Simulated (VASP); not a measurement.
Wanted: the native input for a VASP 6.6.1 run.

| Quantity | Value |
| --- | --- |
| Task | single point |
| Functional | PBE |
| Potentials or basis | VASP PAW PBE potentials, release 64 (B, P) |
| Cutoff | 500 eV |
| k mesh | 8 × 8 × 8 |
| Occupations | gaussian, width 0.01 eV |
| Spin | no spin polarisation |
| Dipole correction | no |
| Further INCAR settings | ALGO = Normal; EDIFF = 1e-06; NBANDS = 11 |

The structure of BP lies in POSCAR:

```
BP
1.0
    0.0000000000      2.2784302954      2.2514309009
    2.2784302954      0.0000000000      2.2514309009
    2.2784302954      2.2784302954      0.0000000000
B P
1 1
Direct
    0.0000000000      0.0000000000      0.0000000000
    0.2500000000      0.2500000000      0.2500000000
```

These files were run (other wordings do the same):

INCAR

```
SYSTEM = BP
PREC = Accurate ; ENCUT = 500
EDIFF = 1E-6 ; ISMEAR = 0
SIGMA = 0.01 ; LREAL = .False.
LASPH = .True. ; NELM = 120
ALGO = Normal ; ISIF = 2
LWAVE = .False. ; LCHARG = .False.
GGA = PE ; NBANDS = 11
GGA_COMPAT = .False.
```

KPOINTS

```
regular mesh
0
Gamma
  8 8 8
  0 0 0
```

Potentials or basis: VASP PAW PBE potentials, release 64 (B, P).

Run with:

```sh
$ cat potpaw_PBE.64/B/POTCAR potpaw_PBE.64/P/POTCAR > POTCAR
$ mpirun -np 1 vasp_std > vasp.out
```

Results of the run:

The pressure is 0.8 GPa. The band gap on the k mesh is 1.09 eV (least direct gap 3.28 eV).

Run time: 10 s on 1 thread of Intel Xeon 8481C, on a shared host, peak memory 0.14 GiB.
